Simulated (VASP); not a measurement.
# ZrB2 (P6/mmm) in VASP: notebook

ZrB2 is run at these levels: LDA; tasks: electric field gradients.

All numbers are computed with VASP 6.6.1; they aren't measurements. Logs are shortened: lines on timing, memory, paths and dates and some standing lists are left out, and cuts for length are marked.

### 1 The cell of the first run

It takes space group P6/mmm (No. 191, hexagonal). Conventional cell: a = 3.165 Å, b = 3.165 Å, c = 3.626 Å, α = 90.00°, β = 90.00°, γ = 120.00°. Zr (site symmetry 6/mmm) has 12 B at 2.57 Å and 6 Zr at 3.16 Å within 3.4 Å. B (site symmetry -6m2) has 3 B at 1.83 Å within 2.4 Å.

### 2 Electric field gradients, LDA (zz strain of +3 %)

File INCAR:

```
  PREC = Accurate
  ENCUT = 420
  EDIFF = 1E-8
  ISMEAR = -1
  SIGMA = 0.05
  LREAL = False
  LASPH = True
  NELM = 120
  ALGO = Normal
  ISIF = 2
  LWAVE = False
  LCHARG = False
  GGA = CA
  LEFG = True
  NBANDS = 16
  GGA_COMPAT = False
```

File KPOINTS:

```
regular mesh
0
Gamma
  12 12 9
```

File POSCAR:

```
ZrB2
1.0
    3.1649998255      0.0000000000      0.0000000000
   -1.5824999128      2.7409702519      0.0000000000
    0.0000000000      0.0000000000      3.6256000000
Zr B
1 2
Direct
    0.0000000000      0.0000000000      0.0000000000
    0.3333333333      0.6666666667      0.5000000000
    0.6666666667      0.3333333333      0.5000000000
```

Potentials or basis: VASP PAW LDA potentials, release 64 (Zr_sv, B).

Run with:

```sh
cat potpaw_LDA.64/Zr_sv/POTCAR potpaw_LDA.64/B/POTCAR > POTCAR
mpirun -np 1 vasp_std > vasp.out
```

OUTCAR:

```text
PREC = Accurate
   ENCUT = 420
   EDIFF = 1E-8
   ISMEAR = -1
   LREAL = False
   LASPH = True
   NELM = 120
   ISIF = 2
   GGA = CA

 ion  position               nearest neighbor table
   1  0.000  0.000  0.000-   2 2.57   3 2.57   2 2.57   3 2.57   3 2.57   3 2.57   2 2.57   2 2.57
                             3 2.57   3 2.57   2 2.57   2 2.57
   2  0.333  0.667  0.500-   3 1.83   3 1.83   3 1.83   1 2.57   1 2.57   1 2.57   1 2.57   1 2.57
                             1 2.57
   3  0.667  0.333  0.500-   2 1.83   2 1.83   2 1.83   1 2.57   1 2.57   1 2.57   1 2.57   1 2.57
                             1 2.57

  LATTYP: Found a hexagonal cell.
 ALAT       =     3.1649998255
 C/A-ratio  =     1.1455292891

  Lattice vectors:

 A1 = (   3.1649998255,   0.0000000000,   0.0000000000)
 A2 = (  -1.5824999128,   2.7409702519,   0.0000000000)
 A3 = (   0.0000000000,   0.0000000000,   3.6256000000)

Analysis of symmetry for initial positions (statically):
=====================================================================
 Subroutine PRICEL returns:
 Original cell was already a primitive cell.

 Routine SETGRP: Setting up the symmetry group for a
 hexagonal supercell.

 Subroutine GETGRP returns: Found 24 space group operations
 (whereof 24 operations were pure point group operations)
 out of a pool of 24 trial point group operations.

The static configuration has the point symmetry D_6h.

Analysis of symmetry for dynamics (positions and initial velocities):
=====================================================================
 Subroutine PRICEL returns:
 Original cell was already a primitive cell.

 Routine SETGRP: Setting up the symmetry group for a
 hexagonal supercell.

 Subroutine GETGRP returns: Found 24 space group operations
 (whereof 24 operations were pure point group operations)
 out of a pool of 24 trial point group operations.

The dynamic configuration has the point symmetry D_6h.

 Subroutine INISYM returns: Found 24 space group operations
 (whereof 24 operations are pure point group operations),
 and found     1 'primitive' translations

----------------------------------------------------------------------------------------

                                     Primitive cell

  volume of cell :      31.4527

  direct lattice vectors                    reciprocal lattice vectors
     3.164999825  0.000000000  0.000000000     0.315955784  0.182417157  0.000000000
    -1.582499913  2.740970252  0.000000000     0.000000000  0.364834313  0.000000000
     0.000000000  0.000000000  3.625600000     0.000000000  0.000000000  0.275816417

  length of vectors
     3.164999825  3.164999826  3.625600000     0.364834313  0.364834313  0.275816417

  position of ions in fractional coordinates (direct lattice)
     0.000000000  0.000000000  0.000000000
     0.333333333  0.666666667  0.500000000
     0.666666667  0.333333333  0.500000000

  ion indices of the primitive-cell ions
   primitive index   ion index
                 1           1
                 2           2
                 3           3

----------------------------------------------------------------------------------------

 KPOINTS: regular mesh

Automatic generation of k-mesh.
 Grid dimensions read from file:
 generate k-points for:   12   12    9

 Generating k-lattice:

  Cartesian coordinates                     Fractional coordinates (reciprocal lattice)
     0.026329649  0.015201430  0.000000000     0.083333333  0.000000000  0.000000000
     0.000000000  0.030402859  0.000000000     0.000000000  0.083333333  0.000000000
     0.000000000  0.000000000  0.030646269     0.000000000  0.000000000  0.111111111

  Length of vectors
     0.030402859  0.030402859  0.030646269

  Shift w.r.t. Gamma in fractional coordinates (k-lattice)
     0.000000000  0.000000000  0.000000000

 Subroutine IBZKPT returns following result:
 ===========================================

 Found     95 irreducible k-points:

 Following reciprocal coordinates:
            Coordinates               Weight
  0.000000  0.000000  0.000000      1.000000
  0.083333  0.000000  0.000000      6.000000
  0.166667 -0.000000  0.000000      6.000000
  0.250000  0.000000  0.000000      6.000000
  0.333333 -0.000000  0.000000      6.000000
  0.416667  0.000000  0.000000      6.000000
[... 16 lines left out ...]
  0.250000  0.000000  0.111111     12.000000
  0.333333 -0.000000  0.111111     12.000000
 [... further k-points ...]
   k-points           NKPTS =     95   k-points in BZ     NKDIM =     95   number of bands    NBANDS=     16
   number of dos      NEDOS =    301   number of ions     NIONS =      3
   total plane-waves  NPLWV =  13824
   dimension x,y,z NGX =    24 NGY =   24 NGZ =   24
   dimension x,y,z NGXF=    48 NGYF=   48 NGZF=   48
   ions per type =               1   2
   NGX,Y,Z   is equivalent  to a cutoff of  12.61, 12.61, 11.00 a.u.
   NGXF,Y,Z  is equivalent  to a cutoff of  25.21, 25.21, 22.01 a.u.
 SYSTEM =  unknown system
   PREC   = accura    normal or accurate (medium, high low for compatibility)
   ISTART =      0    job   : 0-new  1-cont  2-samecut
   ICHARG =      2    charge: 1-file 2-atom 10-const
   ISPIN  =      1    spin polarized calculation?
   LNONCOLLINEAR =      F non collinear calculations
   LSORBIT =      F    spin-orbit coupling
   LASPH  =      T    aspherical Exc in radial PAW
   ENCUT  =  420.0 eV  30.87 Ry    5.56 a.u.   5.29  5.29  6.06*2*pi/ulx,y,z
   NELM   =    120;   NELMIN=  2; NELMDL= -5     # of ELM steps
   EDIFF  = 0.1E-07   stopping-criterion for ELM
   LREAL  =      F    real-space projection
   EDIFFG = 0.1E-06   stopping-criterion for IOM
   NSW    =      0    number of steps for IOM
   IBRION =     -1    ionic relax: 0-MD 1-quasi-New 2-CG
   NFREE  =      0    steps in history (QN), initial steepest desc. (CG)
   ISIF   =      2    stress and relaxation
   ISYM   =      2    0-nonsym 1-usesym 2-fastsym
   POTIM  = 0.5000    time-step for ionic-motion
   TEBEG  =    0.0;   TEEND  =   0.0 temperature during run
   PSTRESS=    0.0 pullay stress
   NELECT =      18.0000    total number of electrons
   NUPDOWN=      -1.0000    fix difference up-down
   EMIN   =  10.00;   EMAX   =-10.00  energy-range for DOS
   EFERMI =   0.00;   METHOD = LEGACY
   ISMEAR =    -1;   SIGMA  =   0.05  broadening in eV -4-tet -1-fermi 0-gaus
   EFERMI_NEDOS =   21; number of points for ismear=-14 and -15
   IALGO  =     38    algorithm
   IMIX   =      4    mixing-type and parameters
     AMIX     =   0.40;   BMIX     =  1.00
     AMIX_MAG =   1.60;   BMIX_MAG =  1.00
  volume/ion in A,a.u.               =      10.48        70.75
  Fermi-wavevector in a.u.,A,eV,Ry     =   1.359189  2.568494 25.135314  1.847393
  Thomas-Fermi vector in A             =   2.485958
   LORBIT       =      0    0 simple, 1 ext, 2 COOP (PROOUT), +10 PAW based schemes
   GGA     = CA    functional components
   LHFCALC =     F    Hartree Fock is set to
   AEXX    =    0.0000 exact exchange contribution
   IVDW    =     0    specifies the selected vdW correction
   LEPSILON=     F    determine dielectric tensor
   LRPA    =     F    only Hartree local field effects (RPA)
 non-spin polarized calculation
  energy-cutoff  :      420.00
  volume of cell :       31.45
 maximum number of plane-waves:       634
 NGX is ok and might be reduce to    24

 number of electron      18.0000000 magnetization

 Free energy of the ion-electron system (eV)
  ---------------------------------------------------
  ext. energy  EPLUGINS =         0.00000000
  ---------------------------------------------------
  free energy    TOTEN  =       -27.39805537 eV

  energy without entropy =      -27.39571359  energy(sigma->0) =      -27.39688448

 E-fermi :  10.2581     XC(G=0): -12.4783

 val. band max:       10.2563967155   @ k =   0.1667   0.1667   0.1111
 cond. band min:      10.2969983273   @ k =   0.1667   0.1667   0.2222
 fundamental gap:      0.0406016118
 Fermi energy:        10.2580962445

 k-point     1 :       0.0000    0.0000    0.0000
  band No.  band energies     occupation
      1     -38.2610      2.00000
      2     -16.6082      2.00000
      3     -16.0172      2.00000
      4     -16.0172      2.00000
      5      -2.2850      2.00000
      6       7.5723      2.00000
[... 8 lines left out ...]
     15      15.4679      0.00000
     16      15.4679      0.00000
[... 419 lines left out ...]
 k-point    24 :       0.3333   -0.0000    0.1111
  band No.  band energies     occupation
      1     -38.1703      2.00000
      2     -16.7297      2.00000
      3     -16.5067      2.00000
      4     -16.1761      2.00000
      5      -0.2649      2.00000
      6       3.9582      2.00000
[... 8 lines left out ...]
     15      17.6171      0.00000
     16      20.4834      0.00000

 [... further k-points ...]
[... 5 lines left out ...]
  --------------------------------------------------------------------------------------
  -------------------------------------------------------------------------------------
  Total       -2.0029541     -2.0029541     -3.5541300      0.0000000      0.0000000     -0.0000000
  in kB     -102.0290140   -102.0290140   -181.0447723      0.0000000      0.0000000     -0.0000000
  external PRESSURE =    -128.3676001 kB  Pullay stress =       0.0000000 kB

 VOLUME and BASIS-vectors are now :
 -----------------------------------------------------------------------------
  energy-cutoff  :      420.00
  volume of cell :       31.45
      direct lattice vectors                 reciprocal lattice vectors
     3.164999825  0.000000000  0.000000000     0.315955784  0.182417157  0.000000000
    -1.582499913  2.740970252  0.000000000     0.000000000  0.364834313  0.000000000
     0.000000000  0.000000000  3.625600000     0.000000000  0.000000000  0.275816417

 POSITION                                       TOTAL-FORCE (eV/Angst)
 -----------------------------------------------------------------------------------
      0.00000      0.00000      0.00000        -0.000000      0.000000      0.000000
     -0.00000      1.82731      1.81280        -0.000000     -0.000000     -0.000000
      1.58250      0.91366      1.81280         0.000000      0.000000      0.000000
 -----------------------------------------------------------------------------------
    total drift:                               -0.000000      0.000000      0.000000

  FREE ENERGIE OF THE ION-ELECTRON SYSTEM (eV)
  ---------------------------------------------------
  free  energy   TOTEN  =       -27.3980553690 eV

  energy  without entropy=      -27.3957135932  energy(sigma->0) =      -27.39688448

 Electric field gradients (V/A^2)
---------------------------------------------------------------------
 ion       V_xx      V_yy      V_zz      V_xy      V_xz      V_yz
---------------------------------------------------------------------
   1     -23.989   -23.989    47.977    -0.000     0.000    -0.000
   2      -1.747    -1.747     3.494    -0.000     0.000    -0.000
   3      -1.747    -1.747     3.494    -0.000     0.000     0.000
---------------------------------------------------------------------

 Electric field gradients after diagonalization (V/A^2)
 (convention: |V_zz| > |V_xx| > |V_yy|)
----------------------------------------------------------------------
 ion       V_xx      V_yy      V_zz     asymmetry (V_yy - V_xx)/ V_zz
----------------------------------------------------------------------
   1     -23.989   -23.988    47.977       0.000
   2      -1.747    -1.747     3.494       0.000
   3      -1.747    -1.747     3.494       0.000
----------------------------------------------------------------------

           NMR quadrupolar parameters

 Cq : quadrupolar parameter    Cq=e*Q*V_zz/h
 eta: asymmetry parameters     (V_yy - V_xx)/ V_zz
 Q  : nuclear electric quadrupole moment in mb (millibarn)
----------------------------------------------------------------------
 ion       Cq(MHz)       eta       Q (mb)
----------------------------------------------------------------------
   1       0.116       0.000       1.000
   2       0.008       0.000       1.000
   3       0.008       0.000       1.000
----------------------------------------------------------------------
```

It took 18 s on 1 thread of Intel Xeon 8481C, shared host; peak memory 0.15 GiB.

Results:

```
Free energy                             : -27.3981 eV
Pressure                                : -12.8 GPa
Band gap on the k mesh                  : zero (bands 9 and 10 overlap by 1.21 eV)
Largest electric field gradient by atom : Zr +48.0; B +3.5 V/Å²
```

Electric field gradients, principal values (V/Å²):
```
atom    least   middle  greatest (by size)
1 Zr  -23.988  -23.989              47.977
 2 B   -1.747   -1.747               3.494
 3 B   -1.747   -1.747               3.494
```

Caveat: the cell differs from its parent crystal (zz strain of +3 %); the stress differs along the axes, from -18 to -10 GPa; without QUAD_EFG the Cq values of the log hold for a quadrupole moment of 1 mb, not for the nuclei.

(Part 1 of 2 ends here.)

The gap in the log of VASP goes by the Fermi energy; the results here count the filled bands.